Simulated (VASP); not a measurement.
A run of VASP 6.6.1:

Contents of INCAR:

```
ALGO = Normal
EDIFF = 1E-7
EDIFFG = -0.08
ENCUT = 600
GGA = PE
IBRION = 2
ISIF = 3
ISMEAR = 0
LASPH = True
LCHARG = False
LREAL = False
LWAVE = False
NELM = 60
NSW = 36
PREC = Accurate
SIGMA = 0.15
```

File KPOINTS:

```
k-points
0
Gamma
  4 4 2
```

Contents of POSCAR:

```
Ga2SnO2
1.0
    3.4000000000      0.0000000000      0.0000000000
   -1.7000000000      2.9444863700      0.0000000000
    0.0000000000      0.0000000000      8.0000000000
Ga Sn O
2 1 2
Direct
    0.6666666700      0.3333333300      0.3300000000
    0.3333333300      0.6666666700      0.6700000000
    0.0000000000      0.0000000000      0.0000000000
    0.3333333300      0.6666666700      0.1400000000
    0.6666666700      0.3333333300      0.8600000000
```

Potentials or basis: VASP PAW PBE potentials, release 64 (Ga_d, Sn_d, O).

The run is started by

```bash
$ cat potpaw_PBE.64/Ga_d/POTCAR potpaw_PBE.64/Sn_d/POTCAR potpaw_PBE.64/O/POTCAR > POTCAR
$ mpirun -np 1 vasp_std > vasp.out
```

Hardware: 1 thread of Intel Xeon 8259CL, with other jobs on the host.

Q: Estimate the wall time of this run.

A: It took 19 min on 1 thread of Intel Xeon 8259CL, with other jobs on the host, peak memory 0.24 GiB. Counts: scf iterations 288, k points 8, ion steps 27.
